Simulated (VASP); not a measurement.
# ZnO (I4mm) in VASP: further runs

Runs on ZnO. Level: PBEsol. Tasks: single point.

Everything below comes from runs of VASP 6.6.1. Logs are shortened: lines on timing, memory, paths and dates and some standing lists are left out, and cuts for length are marked.

## 1. The cell of the first run

Symmetry: I4mm, No. 107, tetragonal system. The conventional cell has a = 3.068 Å, b = 3.068 Å, c = 4.339 Å, α = 90.00°, β = 90.00°, γ = 90.00°. Within 2.7 Å of Zn (site symmetry 4mm) lie 6 O at 2.02 to 2.32 Å. O (site symmetry 4mm) has 6 Zn at 2.02 to 2.32 Å within 2.7 Å.

## 2. Single point, PBEsol (one atom moved)

Contents of INCAR:

```
SYSTEM = ZnO
  PREC = Accurate
  ENCUT = 600
  EDIFF = 1E-6
  ISMEAR = 0
  SIGMA = 0.05
  LREAL = .False.
  LASPH = .True.
  NELM = 120
  ALGO = Normal
  ISIF = 2
  LWAVE = .False.
  LCHARG = .False.
  GGA = PS
  NBANDS = 16
  GGA_COMPAT = .False.
```

Contents of KPOINTS:

```
Automatic mesh
0
Gamma
  14 14 14
  0 0 0
```

Contents of POSCAR:

```
ZnO
1.0
    0.0000000000      2.1694420000      2.1694420000
    2.1694420000      0.0000000000      2.1694420000
    2.1694420000      2.1694420000      0.0000000000
Zn O
1 1
Direct
    0.0000000000      0.0000000000      0.0000000000
    0.5345711017      0.5345711017      0.4654288983
```

Potentials or basis: VASP PAW PBE potentials, release 64 (Zn, O).

Command:

```console
$ cat potpaw_PBE.64/Zn/POTCAR potpaw_PBE.64/O/POTCAR > POTCAR
$ mpirun -np 1 vasp_std > vasp.out
```

OUTCAR:

```text
SYSTEM = ZnO
   PREC = Accurate
   ENCUT = 600
   EDIFF = 1E-6
   ISMEAR = 0
   LREAL = .False.
   LASPH = .True.
   NELM = 120
   ISIF = 2
   GGA = PS

 ion  position               nearest neighbor table
   1  0.000  0.000  0.000-   2 2.02   2 2.17   2 2.17   2 2.17   2 2.17   2 2.32
   2  0.535  0.535  0.465-   1 2.02   1 2.17   1 2.17   1 2.17   1 2.17   1 2.32

  LATTYP: Found a face centered cubic cell.
 ALAT       =     4.3388840000

  Lattice vectors:

 A1 = (   0.0000000000,   2.1694420000,   2.1694420000)
 A2 = (   2.1694420000,   0.0000000000,   2.1694420000)
 A3 = (   2.1694420000,   2.1694420000,   0.0000000000)

Analysis of symmetry for initial positions (statically):
=====================================================================
 Subroutine PRICEL returns:
 Original cell was already a primitive cell.

 Routine SETGRP: Setting up the symmetry group for a
 face centered cubic supercell.

 Subroutine GETGRP returns: Found  8 space group operations
 (whereof  8 operations were pure point group operations)
 out of a pool of 48 trial point group operations.

The static configuration has the point symmetry C_4v.

Analysis of symmetry for dynamics (positions and initial velocities):
=====================================================================
 Subroutine PRICEL returns:
 Original cell was already a primitive cell.

 Routine SETGRP: Setting up the symmetry group for a
 face centered cubic supercell.

 Subroutine GETGRP returns: Found  8 space group operations
 (whereof  8 operations were pure point group operations)
 out of a pool of 48 trial point group operations.

The dynamic configuration has the point symmetry C_4v.

 Subroutine INISYM returns: Found  8 space group operations
 (whereof  8 operations are pure point group operations),
 and found     1 'primitive' translations

----------------------------------------------------------------------------------------

                                     Primitive cell

  volume of cell :      20.4209

  direct lattice vectors                    reciprocal lattice vectors
     0.000000000  2.169442000  2.169442000    -0.230474011  0.230474011  0.230474011
     2.169442000  0.000000000  2.169442000     0.230474011 -0.230474011  0.230474011
     2.169442000  2.169442000  0.000000000     0.230474011  0.230474011 -0.230474011

  length of vectors
     3.068054299  3.068054299  3.068054299     0.399192697  0.399192697  0.399192697

  position of ions in fractional coordinates (direct lattice)
     0.000000000  0.000000000  0.000000000
     0.534571102  0.534571102  0.465428898

  ion indices of the primitive-cell ions
   primitive index   ion index
                 1           1
                 2           2

----------------------------------------------------------------------------------------

 KPOINTS: Automatic mesh

Automatic generation of k-mesh.
 Grid dimensions read from file:
 generate k-points for:   14   14   14

 Generating k-lattice:

  Cartesian coordinates                     Fractional coordinates (reciprocal lattice)
    -0.016462429  0.016462429  0.016462429     0.071428571  0.000000000  0.000000000
     0.016462429 -0.016462429  0.016462429     0.000000000  0.071428571  0.000000000
     0.016462429  0.016462429 -0.016462429     0.000000000  0.000000000  0.071428571

  Length of vectors
     0.028513764  0.028513764  0.028513764

  Shift w.r.t. Gamma in fractional coordinates (k-lattice)
     0.000000000  0.000000000  0.000000000

 Subroutine IBZKPT returns following result:
 ===========================================

 Found    244 irreducible k-points:

 Following reciprocal coordinates:
            Coordinates               Weight
  0.000000  0.000000  0.000000      1.000000
  0.071429  0.000000  0.000000      8.000000
  0.142857  0.000000  0.000000      8.000000
  0.214286  0.000000  0.000000      8.000000
  0.285714  0.000000  0.000000      8.000000
  0.357143  0.000000  0.000000      8.000000
[... 16 lines left out ...]
 -0.428571  0.071429  0.000000      8.000000
  0.000000 -0.428571  0.071429     16.000000
 [... further k-points ...]
   k-points           NKPTS =    244   k-points in BZ     NKDIM =    244   number of bands    NBANDS=     16
   number of dos      NEDOS =    301   number of ions     NIONS =      2
   total plane-waves  NPLWV =  21952
   dimension x,y,z NGX =    28 NGY =   28 NGZ =   28
   dimension x,y,z NGXF=    56 NGYF=   56 NGZF=   56
   ions per type =               1   1
   NGX,Y,Z   is equivalent  to a cutoff of  15.17, 15.17, 15.17 a.u.
   NGXF,Y,Z  is equivalent  to a cutoff of  30.34, 30.34, 30.34 a.u.
 SYSTEM =  ZnO
   PREC   = accura    normal or accurate (medium, high low for compatibility)
   ISTART =      0    job   : 0-new  1-cont  2-samecut
   ICHARG =      2    charge: 1-file 2-atom 10-const
   ISPIN  =      1    spin polarized calculation?
   LNONCOLLINEAR =      F non collinear calculations
   LSORBIT =      F    spin-orbit coupling
   LASPH  =      T    aspherical Exc in radial PAW
   ENCUT  =  600.0 eV  44.10 Ry    6.64 a.u.   6.13  6.13  6.13*2*pi/ulx,y,z
   NELM   =    120;   NELMIN=  2; NELMDL= -5     # of ELM steps
   EDIFF  = 0.1E-05   stopping-criterion for ELM
   LREAL  =      F    real-space projection
[... 7 lines left out ...]
   TEBEG  =    0.0;   TEEND  =   0.0 temperature during run
   PSTRESS=    0.0 pullay stress
   NELECT =      18.0000    total number of electrons
   NUPDOWN=      -1.0000    fix difference up-down
   EMIN   =  10.00;   EMAX   =-10.00  energy-range for DOS
   EFERMI =   0.00;   METHOD = LEGACY
   ISMEAR =     0;   SIGMA  =   0.05  broadening in eV -4-tet -1-fermi 0-gaus
   EFERMI_NEDOS =   21; number of points for ismear=-14 and -15
   IALGO  =     38    algorithm
   IMIX   =      4    mixing-type and parameters
     AMIX     =   0.40;   BMIX     =  1.00
     AMIX_MAG =   1.60;   BMIX_MAG =  1.00
  volume/ion in A,a.u.               =      10.21        68.90
  Fermi-wavevector in a.u.,A,eV,Ry     =   1.569667  2.966241 33.522790  2.463856
  Thomas-Fermi vector in A             =   2.671516
   LORBIT       =      0    0 simple, 1 ext, 2 COOP (PROOUT), +10 PAW based schemes
   GGA     = PS    functional components
   LHFCALC =     F    Hartree Fock is set to
   AEXX    =    0.0000 exact exchange contribution
   IVDW    =     0    specifies the selected vdW correction
   LEPSILON=     F    determine dielectric tensor
   LRPA    =     F    only Hartree local field effects (RPA)
 non-spin polarized calculation
 Gauss-broadening in eV      SIGMA  =   0.05
  energy-cutoff  :      600.00
  volume of cell :       20.42
 maximum number of plane-waves:       701
 NGX is ok and might be reduce to    28
   NGX = 13   NGY = 13   NGZ = 13

 number of electron      18.0000004 magnetization

 Free energy of the ion-electron system (eV)
  ---------------------------------------------------
  ext. energy  EPLUGINS =         0.00000000
  ---------------------------------------------------
  free energy    TOTEN  =        -9.44309342 eV

  energy without entropy =       -9.44309342  energy(sigma->0) =       -9.44309342

 E-fermi :   2.3888     XC(G=0): -12.3036

 val. band max:        2.1302263509   @ k =   0.5000   0.0000   0.0000
 cond. band min:       2.7859383014   @ k =   0.0000   0.0000   0.0000
 fundamental gap:      0.6557119505
 Fermi energy:         2.3888446585

 k-point     1 :       0.0000    0.0000    0.0000
  band No.  band energies     occupation
      1     -16.0468      2.00000
      2      -2.6694      2.00000
      3      -2.6694      2.00000
      4      -2.6189      2.00000
      5      -2.5726      2.00000
      6      -2.4189      2.00000
[... 8 lines left out ...]
     15      21.0492      0.00000
     16      21.2452      0.00000

 k-point     2 :       0.0714    0.0000    0.0000
  band No.  band energies     occupation
      1     -15.9934      2.00000
      2      -2.7424      2.00000
      3      -2.6745      2.00000
      4      -2.6190      2.00000
      5      -2.5756      2.00000
      6      -2.4576      2.00000
[... 8 lines left out ...]
     15      21.1930      0.00000
     16      21.2449      0.00000

 k-point     3 :       0.1429    0.0000    0.0000
  band No.  band energies     occupation
      1     -15.8399      2.00000
      2      -2.9525      2.00000
      3      -2.7526      2.00000
      4      -2.6888      2.00000
      5      -2.5373      2.00000
      6      -2.4908      2.00000
[... 8 lines left out ...]
     15      21.5338      0.00000
     16      21.6147      0.00000

 k-point     4 :       0.2143    0.0000    0.0000
  band No.  band energies     occupation
      1     -15.6063      2.00000
      2      -3.3034      2.00000
      3      -2.9364      2.00000
      4      -2.8702      2.00000
      5      -2.4653      2.00000
      6      -2.4440      2.00000
[... 8 lines left out ...]
     15      22.2031      0.00000
     16      22.2599      0.00000

 k-point     5 :       0.2857    0.0000    0.0000
  band No.  band energies     occupation
      1     -15.3279      2.00000
      2      -3.8167      2.00000
      3      -3.1399      2.00000
      4      -3.1097      2.00000
      5      -2.3825      2.00000
      6      -2.3676      2.00000
[... 8 lines left out ...]
     15      23.1638      0.00000
     16      23.1885      0.00000

 k-point     6 :       0.3571    0.0000    0.0000
  band No.  band energies     occupation
      1     -15.0562      2.00000
      2      -4.3748      2.00000
      3      -3.3114      2.00000
      4      -3.3097      2.00000
      5      -2.3064      2.00000
      6      -2.2932      2.00000
[... 8 lines left out ...]
     15      24.3132      0.00000
     16      24.3143      0.00000
[... 267 lines left out ...]
 k-point    21 :       0.5000    0.0714    0.0000
  band No.  band energies     occupation
      1     -14.7743      2.00000
      2      -4.8479      2.00000
      3      -3.4685      2.00000
      4      -3.4253      2.00000
      5      -2.2500      2.00000
      6      -2.2168      2.00000
[... 8 lines left out ...]
     15      24.8245      0.00000
     16      26.1272      0.00000

 k-point    22 :       0.0000    0.5000    0.0714
  band No.  band energies     occupation
      1     -14.7742      2.00000
      2      -4.8493      2.00000
      3      -3.4817      2.00000
      4      -3.4134      2.00000
      5      -2.2431      2.00000
      6      -2.2240      2.00000
[... 8 lines left out ...]
     15      24.8965      0.00000
     16      26.1038      0.00000

 k-point    23 :      -0.4286    0.0714    0.0000
  band No.  band energies     occupation
      1     -14.7990      2.00000
      2      -4.8007      2.00000
      3      -3.4390      2.00000
      4      -3.4236      2.00000
      5      -2.2428      2.00000
      6      -2.2380      2.00000
[... 8 lines left out ...]
     15      25.2146      0.00000
     16      25.2605      0.00000

 k-point    24 :       0.0000   -0.4286    0.0714
  band No.  band energies     occupation
      1     -14.7983      2.00000
      2      -4.8047      2.00000
      3      -3.4712      2.00000
      4      -3.4021      2.00000
      5      -2.2525      2.00000
      6      -2.2248      2.00000
[... 8 lines left out ...]
     15      25.1947      0.00000
     16      25.2705      0.00000

 [... further k-points ...]
[... 5 lines left out ...]
  --------------------------------------------------------------------------------------
  -------------------------------------------------------------------------------------
  Total       -1.0248351     -1.0248351     -0.2927187      0.0000000      0.0000000      0.0000000
  in kB      -80.4063707    -80.4063707    -22.9660798      0.0000000      0.0000000      0.0000000
  external PRESSURE =     -61.2596071 kB  Pullay stress =       0.0000000 kB

 VOLUME and BASIS-vectors are now :
 -----------------------------------------------------------------------------
  energy-cutoff  :      600.00
  volume of cell :       20.42
      direct lattice vectors                 reciprocal lattice vectors
     0.000000000  2.169442000  2.169442000    -0.230474011  0.230474011  0.230474011
     2.169442000  0.000000000  2.169442000     0.230474011 -0.230474011  0.230474011
     2.169442000  2.169442000  0.000000000     0.230474011  0.230474011 -0.230474011

 POSITION                                       TOTAL-FORCE (eV/Angst)
 -----------------------------------------------------------------------------------
      0.00000      0.00000      0.00000         0.000000      0.000000      0.366819
      2.16944      2.16944      2.31944         0.000000      0.000000     -0.366819
 -----------------------------------------------------------------------------------
    total drift:                               -0.000000     -0.000000     -0.000423

  FREE ENERGIE OF THE ION-ELECTRON SYSTEM (eV)
  ---------------------------------------------------
  free  energy   TOTEN  =        -9.4430934187 eV

  energy  without entropy=       -9.4430934187  energy(sigma->0) =       -9.44309342
```

It took 80 s on 1 thread of Intel Xeon Platinum 8488C (Sapphire Rapids), shared host; peak memory 0.23 GiB.

Results:

```yaml
Free_energy: -9.4431 eV
Pressure: -6.1 GPa
Largest_force: 0.367 eV/Å
Band_gap_on_the_k_mesh: 0.66 eV, indirect (least direct gap 1.73 eV)
```

Forces on the atoms (eV/Å):
```
Zn   0.000  0.000  0.367
O    0.000  0.000 -0.367
```

Stress tensor (GPa, compression positive):
```
-8.04  0.00  0.00
 0.00 -8.04  0.00
 0.00  0.00 -2.30
```

Caveat: the cell differs from its parent crystal (one atom moved); the PAW data sets were made with another functional, which shifts forces and pressure a little. A k mesh can miss the band edges.

## 3. Single point, PBEsol

Contents of INCAR:

```
ALGO = Normal
EDIFF = 1E-6
ENCUT = 600
GGA = PS
GGA_COMPAT = F
ISIF = 2
ISMEAR = 0
LASPH = T
LCHARG = T
LELF = T
LREAL = F
LVHAR = T
LWAVE = F
NBANDS = 16
NELM = 120
PREC = Accurate
SIGMA = 0.05
```

Contents of KPOINTS:

```
k-points
0
Gamma
  14 14 14
```

POSCAR is that of step 2.

Potentials or basis: VASP PAW PBE potentials, release 64 (Zn, O).

Command:

```console
$ cat potpaw_PBE.64/Zn/POTCAR potpaw_PBE.64/O/POTCAR > POTCAR
$ mpirun -np 1 vasp_std > vasp.out
```

OUTCAR:

```text
EDIFF = 1E-6
   ENCUT = 600
   GGA = PS
   ISIF = 2
   ISMEAR = 0
   LASPH = T
   LREAL = F
   NELM = 120
   PREC = Accurate

 ion  position               nearest neighbor table
   1  0.000  0.000  0.000-   2 2.02   2 2.17   2 2.17   2 2.17   2 2.17   2 2.32
   2  0.535  0.535  0.465-   1 2.02   1 2.17   1 2.17   1 2.17   1 2.17   1 2.32

  LATTYP: Found a face centered cubic cell.
 ALAT       =     4.3388840000

  Lattice vectors:

 A1 = (   0.0000000000,   2.1694420000,   2.1694420000)
 A2 = (   2.1694420000,   0.0000000000,   2.1694420000)
[... 625 lines left out ...]
      3      -3.4712      2.00000
      4      -3.4021      2.00000
      5      -2.2525      2.00000
      6      -2.2248      2.00000
[... 8 lines left out ...]
     15      25.1947      0.00000
     16      25.2705      0.00000

 [... further k-points ...]
[... 5 lines left out ...]
  --------------------------------------------------------------------------------------
  -------------------------------------------------------------------------------------
  Total       -1.0248351     -1.0248351     -0.2927187      0.0000000      0.0000000      0.0000000
  in kB      -80.4063707    -80.4063707    -22.9660798      0.0000000      0.0000000      0.0000000
  external PRESSURE =     -61.2596071 kB  Pullay stress =       0.0000000 kB

 VOLUME and BASIS-vectors are now :
 -----------------------------------------------------------------------------
  energy-cutoff  :      600.00
  volume of cell :       20.42
      direct lattice vectors                 reciprocal lattice vectors
     0.000000000  2.169442000  2.169442000    -0.230474011  0.230474011  0.230474011
     2.169442000  0.000000000  2.169442000     0.230474011 -0.230474011  0.230474011
     2.169442000  2.169442000  0.000000000     0.230474011  0.230474011 -0.230474011

 POSITION                                       TOTAL-FORCE (eV/Angst)
 -----------------------------------------------------------------------------------
      0.00000      0.00000      0.00000         0.000000      0.000000      0.366819
      2.16944      2.16944      2.31944         0.000000      0.000000     -0.366819
 -----------------------------------------------------------------------------------
    total drift:                               -0.000000     -0.000000     -0.000423

  FREE ENERGIE OF THE ION-ELECTRON SYSTEM (eV)
  ---------------------------------------------------
  free  energy   TOTEN  =        -9.4430934187 eV

  energy  without entropy=       -9.4430934187  energy(sigma->0) =       -9.44309342
```

It took 70 s on 1 thread of Intel Xeon Platinum 8488C (Sapphire Rapids), shared host; peak memory 0.23 GiB.

Results:

| Item | Value |
| --- | --- |
| Free energy | -9.4431 eV |
| Pressure | -6.1 GPa |
| Largest force | 0.367 eV/Å |
| Band gap on the k mesh | 0.66 eV, indirect (least direct gap 1.73 eV) |

Forces on the atoms (eV/Å):
```
Zn   0.000  0.000  0.367
O    0.000  0.000 -0.367
```

Stress tensor (GPa, compression positive):
```
-8.04  0.00  0.00
 0.00 -8.04  0.00
 0.00  0.00 -2.30
```

Levels at points of the mesh, in eV from the valence-band top:
```tsv
k point	band 7	band 8	band 9	band 10	band 11	band 12
(0.00, 0.00, 0.00)	-1.13	-1.13	-1.07	0.66	17.23	17.23
(0.50, 0.00, 0.00)	-3.55	-0.02	0.00	5.32	8.64	12.52
(0.50, 0.50, 0.00)	-3.98	-2.59	-2.59	3.95	10.47	11.05
(0.00, 0.50, 0.50)	-3.99	-2.47	-2.44	3.97	10.34	10.83
```

Caveat: the PAW data sets were made with another functional, which shifts forces and pressure a little. PBEsol gaps usually lie below the measured ones, often by a third to a half.
